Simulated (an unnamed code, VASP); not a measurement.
One calculation of SiGeH2, two programs

Contents of INCAR:

```
  PREC = Accurate
  ENCUT = 410
  EDIFF = 1E-6
  ISMEAR = 0
  SIGMA = 0.05
  LREAL = False
  LASPH = True
  NELM = 120
  ALGO = Normal
  ISIF = 2
  LWAVE = False
  LCHARG = False
  LDIPOL = True
  IDIPOL = 3
  DIPOL = 0.5 0.5 0.383
  GGA = PE
  IVDW = 12
  NBANDS = 30
  GGA_COMPAT = False
  NELMDL = -8
```

File KPOINTS:

```
Automatic mesh
0
Gamma
  9 9 1
```

POSCAR

```
SiGeH2
1.0
    3.9484796475      0.0000000000      0.0000000000
   -1.9742398237      3.4194836811      0.0000000000
    0.0000000000      0.0000000000     25.0598163133
Si Ge H
2 2 4
Direct
    0.3333333333      0.6666666667      0.2705394201
    0.8333333333      1.0000000000      0.5251266077
    0.6666666667      0.3333333333      0.2413553677
    0.5000000000      1.3333333333      0.4959425553
    0.3333333333      0.6666666667      0.3304057800
    0.6666666667      0.3333333333      0.1795703505
    0.8333333333      1.0000000000      0.5849929676
    0.5000000000      1.3333333333      0.4341575381
```

Input for the unnamed code:

```yaml
crystal:
  lattice:
    - [3.9484796475, 0.0, 0.0]
    - [-1.9742398237, 3.4194836811, 0.0]
    - [0.0, 0.0, 25.0598163133]
  atoms:
    - { symbol: Si, position: [0.3333333333, 0.6666666667, 0.2705394201] }
    - { symbol: Ge, position: [0.6666666667, 0.3333333333, 0.2413553677] }
    - { symbol: H, position: [0.3333333333, 0.6666666667, 0.33040578] }
    - { symbol: H, position: [0.6666666667, 0.3333333333, 0.1795703505] }
    - { symbol: Si, position: [0.8333333333, 1.0, 0.5251266077] }
    - { symbol: Ge, position: [0.5, 1.3333333333, 0.4959425553] }
    - { symbol: H, position: [0.8333333333, 1.0, 0.5849929676] }
    - { symbol: H, position: [0.5, 1.3333333333, 0.4341575381] }
basis:
  ecutwfc: 420
kpoints:
  mp_grid: { grid: [9, 9, 1] }
hamiltonian:
  xc: pbe
  dispersion: d3bj
scf:
  occupations: { method: gaussian, width: 0.05 }
output:
  forces: true
  eigenvalues: true
efield:
  axis: 3
  dipole_correction: true
  ramp_width: 0.04
```

Alike in both runs: task single point; functional PBE; dispersion D3(BJ); k mesh 9 × 9 × 1; occupations gaussian, width 0.05 eV; no spin polarisation.

```csv
,VASP,unnamed code
version,VASP 6.6.1,unnamed code
potentials or method,"VASP PAW PBE potentials, release 64 (Si, Ge_d, H)","scalar-relativistic, plane waves, PAW"
plane-wave cutoff (eV),410,420
valence electrons in the cell,40,40
```

|  | VASP | unnamed code | unnamed code less VASP |
| --- | --- | --- | --- |
| gap on the k mesh at the Fermi level (eV) | 1.86 | 1.85 | -0.009 |
| least direct gap on the mesh (eV) | 1.86 | 1.85 | -0.009 |
| rms of the force components (eV/Å) | 0.010 | 0.008 | -0.0019 |

Cost of the runs:

- unnamed code: 75 s of wall time on 1 thread of an Arm Neoverse N1, started by `dft run input.yaml --threads 1 --pin off --max-ram 3072MiB --backend cpu --events-out ev --progress --plain --runs-dir out`.

Each run was timed once on a shared host, so it is rough. A time includes anything else that the run computed. The unnamed code was a development build. These times show the scale of the cost.
